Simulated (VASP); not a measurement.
Here is a VASP 6.6.1 calculation.

The input POSCAR:

```
CrC5
1.0
    4.6859048234      0.0000000000      0.0000000000
   -2.3429524117      4.0581126167      0.0000000000
    0.0000000000      0.0000000000      3.0167071191
Cr C
1 5
Direct
    0.0000000000      0.0000000000      0.0000000000
    0.3333333333      0.6666666667      0.0000000000
    0.3898784743      0.0000000000      0.0000000000
    0.6666666667      0.3333333333      0.0000000000
    0.6101215257      0.6101215257      0.0000000000
    0.0000000000      0.3898784743      0.0000000000
```

INCAR.step1

```
PREC     = Accurate       # precision mode
ENCUT    = 660            # plane-wave cutoff, eV
ISMEAR   = 0              # smearing method
SIGMA    = 0.1            # smearing width, eV
LREAL    = False          # projectors in reciprocal space
LASPH    = True           # aspherical terms in the spheres
NELM     = 120            # most SCF steps
NBANDS   = 25             # bands
GGA      = PE             # functional
ALGO     = Normal         # electronic algorithm
EDIFF    = 1E-5           # SCF threshold, eV
LWAVE    = True           # write WAVECAR
LCHARG   = False          # write CHGCAR
GGA_COMPAT= False
```

File INCAR.step2:

```
PREC     = Accurate       # precision mode
ENCUT    = 660            # plane-wave cutoff, eV
EDIFF    = 1E-6           # SCF threshold, eV
ISMEAR   = 0              # smearing method
SIGMA    = 0.1            # smearing width, eV
LREAL    = False          # projectors in reciprocal space
LASPH    = True           # aspherical terms in the spheres
NELM     = 120            # most SCF steps
ALGO     = Normal         # electronic algorithm
ISIF     = 2              # what is computed and relaxed
LWAVE    = False          # write WAVECAR
LCHARG   = False          # write CHGCAR
METAGGA  = R2SCAN         # meta-GGA
LMIXTAU  = True         
NBANDS   = 25             # bands
ISTART   = 1            
GGA_COMPAT= False
```

KPOINTS

```
Automatic mesh
0
Gamma
  12 12 10
```

Potentials or basis: VASP PAW PBE potentials, release 64 (Cr_pv, C).

Run with:

```console
$ cat potpaw_PBE.64/Cr_pv/POTCAR potpaw_PBE.64/C/POTCAR > POTCAR
$ cp INCAR.step1 INCAR
$ mpirun -np 1 vasp_std > vasp.out
$ cp INCAR.step2 INCAR
$ mpirun -np 1 vasp_std > vasp.out
```

What does it give for the band gap on the k mesh?

Zero (bands 16 and 17 overlap by 1.14 eV).

Estimate the largest force.

0.076 eV/Å.

What does it give for the pressure?

-3.3 GPa.

Forces on the atoms (eV/Å):
```
Cr   0.000  0.000  0.000
C    0.000  0.000  0.000
C   -0.076  0.000  0.000
C    0.000  0.000  0.000
C    0.038  0.066  0.000
C    0.038 -0.066  0.000
```

Caveat: the cell stands under tension; the PAW data sets were made with another functional, which shifts forces and pressure a little; the run has no spin polarisation. Spin polarisation is off, so any magnetic state and its effect on volume and gap are missing.

Run time: the r2SCAN single point behind this (6 atoms in its input) took 23 min on one MPI rank of virtual AMD Turin. The host was shared, so the time is rough.
